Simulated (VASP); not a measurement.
# Li (Fm-3m) in VASP: a series of runs

Runs on Li. Level: r2SCAN+rVV10. Tasks: single point.

All numbers are computed with VASP 6.6.1; they aren't measurements. Logs are shortened: lines on timing, memory, paths and dates and some standing lists are left out, and cuts for length are marked.

### 1 The cell of the first run

Symmetry: Fm-3m, No. 225, cubic system. The conventional cell has a = 3.916 Å, b = 3.916 Å, c = 3.916 Å, α = 90.00°, β = 90.00°, γ = 90.00°. Within 3.6 Å of Li (site symmetry m-3m) lie 12 Li at 2.77 Å.

This isn't the form of Li at room conditions, which is bcc.

### 2 Single point, r2SCAN+rVV10

The input, POSCAR:

```
Li
1.0
    0.0000000000      1.9580141544      1.9580141544
    1.9580141544      0.0000000000      1.9580141544
    1.9580141544      1.9580141544      0.0000000000
Li
1
Direct
    0.0000000000      0.0000000000      0.0000000000
```

The input, INCAR.step1:

```
SYSTEM = Li
PREC = Accurate
ENCUT = 830
ISMEAR = 0
SIGMA = 0.1
LREAL = .False.
LASPH = .True.
NELM = 120
NBANDS = 8
GGA = PE
ALGO = Normal
EDIFF = 1E-5
LWAVE = .True.
LCHARG = .False.
GGA_COMPAT = .False.
```

The input, INCAR.step2:

```
SYSTEM = Li
PREC = Accurate
ENCUT = 830
EDIFF = 1E-6
ISMEAR = 0
SIGMA = 0.1
LREAL = .False.
LASPH = .True.
NELM = 120
ALGO = Normal
ISIF = 2
LWAVE = .False.
LCHARG = .False.
METAGGA = R2SCAN
LMIXTAU = .True.
LUSE_VDW = .True.
IVDW_NL = 2
BPARAM = 11.95
CPARAM = 0.0093
NBANDS = 8
ISTART = 1
GGA_COMPAT = .False.
```

The input, KPOINTS:

```
regular mesh
0
Gamma
  16 16 16
  0 0 0
```

Potentials or basis: VASP PAW PBE potentials, release 64 (Li_sv).

Started as:

```bash
cat potpaw_PBE.64/Li_sv/POTCAR > POTCAR
cp INCAR.step1 INCAR
mpirun -np 1 vasp_std > vasp.out
cp INCAR.step2 INCAR
mpirun -np 1 vasp_std > vasp.out
```

OUTCAR:

```text
SYSTEM = Li
   PREC = Accurate
   ENCUT = 830
   EDIFF = 1E-6
   ISMEAR = 0
   LREAL = .False.
   LASPH = .True.
   NELM = 120
   ISIF = 2
   METAGGA = R2SCAN
   IVDW_NL = 2
   BPARAM = 11.95
   ISTART = 1

 ion  position               nearest neighbor table
   1  0.000  0.000  0.000-

  LATTYP: Found a face centered cubic cell.
 ALAT       =     3.9160283088

  Lattice vectors:

 A1 = (   0.0000000000,   1.9580141544,   1.9580141544)
 A2 = (   1.9580141544,   0.0000000000,   1.9580141544)
 A3 = (   1.9580141544,   1.9580141544,   0.0000000000)

Analysis of symmetry for initial positions (statically):
=====================================================================
 Subroutine PRICEL returns:
 Original cell was already a primitive cell.

 Routine SETGRP: Setting up the symmetry group for a
 face centered cubic supercell.

 Subroutine GETGRP returns: Found 48 space group operations
 (whereof 48 operations were pure point group operations)
 out of a pool of 48 trial point group operations.

The static configuration has the point symmetry O_h .

Analysis of symmetry for dynamics (positions and initial velocities):
=====================================================================
 Subroutine PRICEL returns:
 Original cell was already a primitive cell.

 Routine SETGRP: Setting up the symmetry group for a
 face centered cubic supercell.

 Subroutine GETGRP returns: Found 48 space group operations
 (whereof 48 operations were pure point group operations)
 out of a pool of 48 trial point group operations.

The dynamic configuration has the point symmetry O_h .

 Subroutine INISYM returns: Found 48 space group operations
 (whereof 48 operations are pure point group operations),
 and found     1 'primitive' translations

----------------------------------------------------------------------------------------

                                     Primitive cell

  volume of cell :      15.0133

  direct lattice vectors                    reciprocal lattice vectors
     0.000000000  1.958014154  1.958014154    -0.255360769  0.255360769  0.255360769
     1.958014154  0.000000000  1.958014154     0.255360769 -0.255360769  0.255360769
     1.958014154  1.958014154  0.000000000     0.255360769  0.255360769 -0.255360769

  length of vectors
     2.769050172  2.769050172  2.769050172     0.442297826  0.442297826  0.442297826

  position of ions in fractional coordinates (direct lattice)
     0.000000000  0.000000000  0.000000000

  ion indices of the primitive-cell ions
   primitive index   ion index
                 1           1

----------------------------------------------------------------------------------------

 KPOINTS: regular mesh

Automatic generation of k-mesh.
 Grid dimensions read from file:
 generate k-points for:   16   16   16

 Generating k-lattice:

  Cartesian coordinates                     Fractional coordinates (reciprocal lattice)
    -0.015960048  0.015960048  0.015960048     0.062500000  0.000000000  0.000000000
     0.015960048 -0.015960048  0.015960048     0.000000000  0.062500000  0.000000000
     0.015960048  0.015960048 -0.015960048     0.000000000  0.000000000  0.062500000

  Length of vectors
     0.027643614  0.027643614  0.027643614

  Shift w.r.t. Gamma in fractional coordinates (k-lattice)
     0.000000000  0.000000000  0.000000000

 Subroutine IBZKPT returns following result:
 ===========================================

 Found    145 irreducible k-points:

 Following reciprocal coordinates:
            Coordinates               Weight
  0.000000  0.000000  0.000000      1.000000
  0.062500  0.000000  0.000000      8.000000
  0.125000  0.000000  0.000000      8.000000
  0.187500  0.000000  0.000000      8.000000
  0.250000  0.000000  0.000000      8.000000
  0.312500  0.000000  0.000000      8.000000
[... 16 lines left out ...]
 -0.125000  0.062500  0.000000     24.000000
 -0.062500  0.062500  0.000000     12.000000
 [... further k-points ...]
   k-points           NKPTS =    145   k-points in BZ     NKDIM =    145   number of bands    NBANDS=      8
   number of dos      NEDOS =    301   number of ions     NIONS =      1
   total plane-waves  NPLWV =  21952
   dimension x,y,z NGX =    28 NGY =   28 NGZ =   28
   dimension x,y,z NGXF=    56 NGYF=   56 NGZF=   56
   ions per type =               1
   NGX,Y,Z   is equivalent  to a cutoff of  16.81, 16.81, 16.81 a.u.
   NGXF,Y,Z  is equivalent  to a cutoff of  33.62, 33.62, 33.62 a.u.
 SYSTEM =  Li
   PREC   = accura    normal or accurate (medium, high low for compatibility)
   ISTART =      1    job   : 0-new  1-cont  2-samecut
   ICHARG =      0    charge: 1-file 2-atom 10-const
   ISPIN  =      1    spin polarized calculation?
   LNONCOLLINEAR =      F non collinear calculations
   LSORBIT =      F    spin-orbit coupling
   LASPH  =      T    aspherical Exc in radial PAW
   ENCUT  =  830.0 eV  61.00 Ry    7.81 a.u.   6.50  6.50  6.50*2*pi/ulx,y,z
   NELM   =    120;   NELMIN=  2; NELMDL=  0     # of ELM steps
   EDIFF  = 0.1E-05   stopping-criterion for ELM
   LREAL  =      F    real-space projection
[... 7 lines left out ...]
   TEBEG  =    0.0;   TEEND  =   0.0 temperature during run
   PSTRESS=    0.0 pullay stress
   NELECT =       3.0000    total number of electrons
   NUPDOWN=      -1.0000    fix difference up-down
   EMIN   =  10.00;   EMAX   =-10.00  energy-range for DOS
   EFERMI =   0.00;   METHOD = LEGACY
   ISMEAR =     0;   SIGMA  =   0.10  broadening in eV -4-tet -1-fermi 0-gaus
   EFERMI_NEDOS =   21; number of points for ismear=-14 and -15
   IALGO  =     38    algorithm
   IMIX   =      4    mixing-type and parameters
     AMIX     =   0.40;   BMIX     =  1.00
     AMIX_MAG =   1.60;   BMIX_MAG =  1.00
  volume/ion in A,a.u.               =      15.01       101.32
  Fermi-wavevector in a.u.,A,eV,Ry     =   0.957097  1.808652 12.463416  0.916035
  Thomas-Fermi vector in A             =   2.086085
   LORBIT       =      0    0 simple, 1 ext, 2 COOP (PROOUT), +10 PAW based schemes
   METAGGA = R2SCAN    functional components
   LHFCALC =     F    Hartree Fock is set to
   AEXX    =    0.0000 exact exchange contribution
   IVDW_NL    =     2    kernel type
   BPARAM     =11.9500
   IVDW    =     0    specifies the selected vdW correction
   LEPSILON=     F    determine dielectric tensor
   LRPA    =     F    only Hartree local field effects (RPA)
 non-spin polarized calculation
 Gauss-broadening in eV      SIGMA  =   0.10
  energy-cutoff  :      830.00
  volume of cell :       15.01
 maximum number of plane-waves:       869
 NGX is ok and might be reduce to    28

 number of electron       3.0000000 magnetization

 Free energy of the ion-electron system (eV)
  ---------------------------------------------------
  ext. energy  EPLUGINS =         0.00000000
  ---------------------------------------------------
  free energy    TOTEN  =        -2.19534647 eV

  energy without entropy =       -2.19360971  energy(sigma->0) =       -2.19447809

 E-fermi :   1.5878     XC(G=0):  -8.2858

 val. band max:        1.5789481194   @ k =   0.4375   0.3750   0.0625
 cond. band min:       1.6577245933   @ k =   0.5000   0.1250   0.0000
 fundamental gap:      0.0787764739
 Fermi energy:         1.5878177402

 k-point     1 :       0.0000    0.0000    0.0000
  band No.  band energies     occupation
      1     -46.0685      2.00000
      2      -2.6019      2.00000
      3      21.2951      0.00000
      4      21.2951      0.00000
      5      21.2951      0.00000
      6      24.9237      0.00000
      7      24.9237      0.00000
      8      24.9237      0.00000

 k-point     2 :       0.0625    0.0000    0.0000
  band No.  band energies     occupation
      1     -46.0663      2.00000
      2      -2.5199      2.00000
      3      19.9506      0.00000
      4      20.9952      0.00000
      5      20.9952      0.00000
      6      24.3680      0.00000
      7      25.4034      0.00000
      8      25.4034      0.00000

 k-point     3 :       0.1250    0.0000    0.0000
  band No.  band energies     occupation
      1     -46.0599      2.00000
      2      -2.2743      2.00000
      3      17.3787      0.00000
      4      20.3963      0.00000
      5      20.3963      0.00000
      6      24.4773      0.00000
      7      26.4246      0.00000
      8      26.4246      0.00000

 k-point     4 :       0.1875    0.0000    0.0000
  band No.  band energies     occupation
      1     -46.0503      2.00000
      2      -1.8650      2.00000
      3      14.7241      0.00000
      4      19.8178      0.00000
      5      19.8178      0.00000
      6      24.8345      0.00000
      7      26.7989      0.00000
      8      26.7989      0.00000

 k-point     5 :       0.2500    0.0000    0.0000
  band No.  band energies     occupation
      1     -46.0391      2.00000
      2      -1.2946      2.00000
      3      12.2340      0.00000
      4      19.3695      0.00000
      5      19.3695      0.00000
      6      24.9753      0.00000
      7      25.7733      0.00000
      8      25.7733      0.00000
[... 177 lines left out ...]
 k-point    22 :      -0.1875    0.0625    0.0000
  band No.  band energies     occupation
      1     -46.0451      2.00000
      2      -1.6170      2.00000
      3      13.8664      0.00000
      4      18.0248      0.00000
      5      20.7765      0.00000
      6      24.7375      0.00000
      7      25.6439      0.00000
      8      26.6292      0.00000

 k-point    23 :      -0.1250    0.0625    0.0000
  band No.  band energies     occupation
      1     -46.0552      2.00000
      2      -2.0823      2.00000
      3      16.4330      0.00000
      4      18.5714      0.00000
      5      21.2515      0.00000
      6      24.4650      0.00000
      7      25.8708      0.00000
      8      27.6510      0.00000

 k-point    24 :      -0.0625    0.0625    0.0000
  band No.  band energies     occupation
      1     -46.0626      2.00000
      2      -2.3833      2.00000
      3      18.8701      0.00000
      4      19.4118      0.00000
      5      21.4299      0.00000
      6      24.1378      0.00000
      7      25.2501      0.00000
      8      27.2031      0.00000

 [... further k-points ...]

------------------------ aborting loop because EDIFF is reached ----------------------------------------

  FORCE on cell =-STRESS in cart. coord.  units (eV):
  Direction    XX          YY          ZZ          XY          YZ          ZX
  --------------------------------------------------------------------------------------
  -------------------------------------------------------------------------------------
  Total        0.7149224      0.7149224      0.7149224      0.0000000      0.0000000      0.0000000
  in kB       76.2942805     76.2942805     76.2942805      0.0000000      0.0000000      0.0000000
  external PRESSURE =      76.2942805 kB  Pullay stress =       0.0000000 kB

 VOLUME and BASIS-vectors are now :
 -----------------------------------------------------------------------------
  energy-cutoff  :      830.00
  volume of cell :       15.01
      direct lattice vectors                 reciprocal lattice vectors
     0.000000000  1.958014154  1.958014154    -0.255360769  0.255360769  0.255360769
     1.958014154  0.000000000  1.958014154     0.255360769 -0.255360769  0.255360769
     1.958014154  1.958014154  0.000000000     0.255360769  0.255360769 -0.255360769

 POSITION                                       TOTAL-FORCE (eV/Angst)
 -----------------------------------------------------------------------------------
      0.00000      0.00000      0.00000         0.000000     -0.000000      0.000000
 -----------------------------------------------------------------------------------
    total drift:                               -0.000000     -0.000000     -0.000000

  FREE ENERGIE OF THE ION-ELECTRON SYSTEM (eV)
  ---------------------------------------------------
  free  energy   TOTEN  =        -2.1953464723 eV

  energy  without entropy=       -2.1936097089  energy(sigma->0) =       -2.19447809
```

Wall time 4.2 min (1 thread of Intel Xeon (Emerald Rapids), shared host); peak memory 0.27 GiB.

What came out:

| Quantity | Value |
| --- | --- |
| Free energy | -2.1953 eV |
| Pressure | 7.6 GPa |
| Band gap on the k mesh | zero (an odd number of electrons rules out a gap without spin polarisation) |

Levels at points of the mesh, in eV from the Fermi level:
```csv
k point,band 1,band 2,band 3,band 4,band 5
"(0.00, 0.00, 0.00)",-47.66,-4.19,19.71,19.71,19.71
"(0.50, 0.00, 0.00)",-47.60,-0.16,4.40,17.28,17.28
"(0.50, 0.50, 0.00)",-47.58,1.94,6.28,11.32,11.32
```

Caveat: the cell stands under pressure; the PAW data sets were made with another functional, which shifts forces and pressure a little.

### 3 Single point, r2SCAN+rVV10

This run uses another cell than the first one, of 18.64 Å³/atom.

The input, POSCAR:

```
Li
1.0
    0.0000000000      2.1045194121      2.1045194121
    2.1045194121      0.0000000000      2.1045194121
    2.1045194121      2.1045194121      0.0000000000
Li
1
Direct
    0.0000000000      0.0000000000      0.0000000000
```

The input, INCAR.step1:

```
SYSTEM = Li
PREC = Accurate
ENCUT = 830
ISMEAR = 0
SIGMA = 0.1
LREAL = .FALSE.
LASPH = .TRUE.
NELM = 120
NBANDS = 8
GGA = PE
ALGO = Normal
EDIFF = 1E-5
LWAVE = .TRUE.
LCHARG = .FALSE.
GGA_COMPAT = .FALSE.
```

The input, INCAR.step2:

```
SYSTEM = Li
PREC = Accurate
ENCUT = 830
EDIFF = 1E-6
ISMEAR = 0
SIGMA = 0.1
LREAL = .FALSE.
LASPH = .TRUE.
NELM = 120
ALGO = Normal
ISIF = 2
LWAVE = .FALSE.
LCHARG = .FALSE.
METAGGA = R2SCAN
LMIXTAU = .TRUE.
LUSE_VDW = .TRUE.
IVDW_NL = 2
BPARAM = 11.95
CPARAM = 0.0093
NBANDS = 8
ISTART = 1
GGA_COMPAT = .FALSE.
```

The input, KPOINTS:

```
Automatic mesh
0
G
  18 18 18
  0 0 0
```

Potentials or basis: VASP PAW PBE potentials, release 64 (Li_sv).

Started as:

```bash
cat potpaw_PBE.64/Li_sv/POTCAR > POTCAR
cp INCAR.step1 INCAR
mpirun -np 1 vasp_std > vasp.out
cp INCAR.step2 INCAR
mpirun -np 1 vasp_std > vasp.out
```

It took 4.3 min on 1 thread of Intel Xeon 8481C, shared host; peak memory 0.29 GiB.

The run converged. Its results:

```yaml
Free_energy: -2.2916 eV
Pressure: 1.6 GPa
Band_gap_on_the_k_mesh: zero (an odd number of electrons rules out a gap without spin polarisation)
```

Levels at points of the mesh, in eV from the Fermi level:
```tsv
k point	band 1	band 2	band 3	band 4	band 5	band 6
(0.00, 0.00, 0.00)	-47.89	-4.00	16.92	16.92	16.92	20.39
(0.50, 0.00, 0.00)	-47.86	-0.06	3.43	14.85	14.85	18.53
(0.50, 0.50, 0.00)	-47.85	1.74	5.33	9.80	9.80	11.81
```

Caveat: the PAW data sets were made with another functional, which shifts forces and pressure a little.

### 4 Single point, r2SCAN+rVV10

The input, POSCAR:

```
Li
1.0
    0.0000000000      1.9580141544      1.9580141544
    1.9580141544      0.0000000000      1.9580141544
    1.9580141544      1.9580141544      0.0000000000
Li
1
Direct
    0.0000000000      0.0000000000      0.0000000000
```

The input, INCAR.step1:

```
ALGO     = Normal         # electronic algorithm
EDIFF    = 1E-5           # SCF threshold, eV
ENCUT    = 830            # plane-wave cutoff, eV
GGA      = PE             # functional
GGA_COMPAT= F            
ISMEAR   = 0              # smearing method
LASPH    = T              # aspherical terms in the spheres
LCHARG   = F              # write CHGCAR
LREAL    = F              # projectors in reciprocal space
LWAVE    = T              # write WAVECAR
NBANDS   = 8              # bands
NELM     = 120            # most SCF steps
PREC     = Accurate       # precision mode
SIGMA    = 0.1            # smearing width, eV
```

The input, INCAR.step2:

```
ALGO     = Normal         # electronic algorithm
BPARAM   = 11.95        
CPARAM   = 0.0093       
EDIFF    = 1E-6           # SCF threshold, eV
ENCUT    = 830            # plane-wave cutoff, eV
GGA_COMPAT= F            
ISIF     = 2              # what is computed and relaxed
ISMEAR   = 0              # smearing method
ISTART   = 1            
IVDW_NL  = 2            
LASPH    = T              # aspherical terms in the spheres
LCHARG   = T              # write CHGCAR
LELF     = T              # ELF
LMIXTAU  = T            
LREAL    = F              # projectors in reciprocal space
LUSE_VDW = T            
LVHAR    = T            
LWAVE    = F              # write WAVECAR
METAGGA  = R2SCAN         # meta-GGA
NBANDS   = 8              # bands
NELM     = 120            # most SCF steps
PREC     = Accurate       # precision mode
SIGMA    = 0.1            # smearing width, eV
```

The input, KPOINTS:

```
k-points
0
Gamma
  18 18 18
```

Started as:

```bash
cat potpaw_PBE.64/Li_sv/POTCAR > POTCAR
cp INCAR.step1 INCAR
mpirun -np 1 vasp_std > vasp.out
cp INCAR.step2 INCAR
mpirun -np 1 vasp_std > vasp.out
```

It took 6.8 min on 1 thread of Intel Xeon 8481C, shared host; peak memory 0.28 GiB.

The run converged. Its results:

```yaml
Free_energy: -2.1953 eV
Pressure: 7.6 GPa
Band_gap_on_the_k_mesh: zero (an odd number of electrons rules out a gap without spin polarisation)
```

Levels at points of the mesh, in eV from the Fermi level:
```tsv
k point	band 1	band 2	band 3	band 4	band 5
(0.00, 0.00, 0.00)	-47.67	-4.21	19.69	19.69	19.69
(0.50, 0.00, 0.00)	-47.61	-0.17	4.38	17.26	17.26
(0.50, 0.50, 0.00)	-47.60	1.93	6.26	11.30	11.30
```

Caveat: the cell stands under pressure; the PAW data sets were made with another functional, which shifts forces and pressure a little.

### 5 Overview

```tsv
cell	k mesh	gap on the mesh (eV)	pressure (GPa)
a = 2.769 Å, angles 60.0°, 1 atom	16 × 16 × 16	none	7.6
a = 2.976 Å, angles 60.0°, 1 atom	18 × 18 × 18	none	1.6
a = 2.769 Å, angles 60.0°, 1 atom	18 × 18 × 18	none	7.6
```

Alike in all rows: task single point; level r2SCAN+rVV10; potentials or basis VASP PAW PBE potentials, release 64 (Li_sv); no spin polarisation; cutoff (eV) 830; smearing gaussian 0.1 eV.

Caveats: the PAW data sets were made with another functional, which shifts forces and pressure a little; the cell stands under pressure (at least some runs).

Absolute energies hang on the potentials; compare differences alone.

The gap in the log of VASP goes by the Fermi energy; the results here count the filled bands.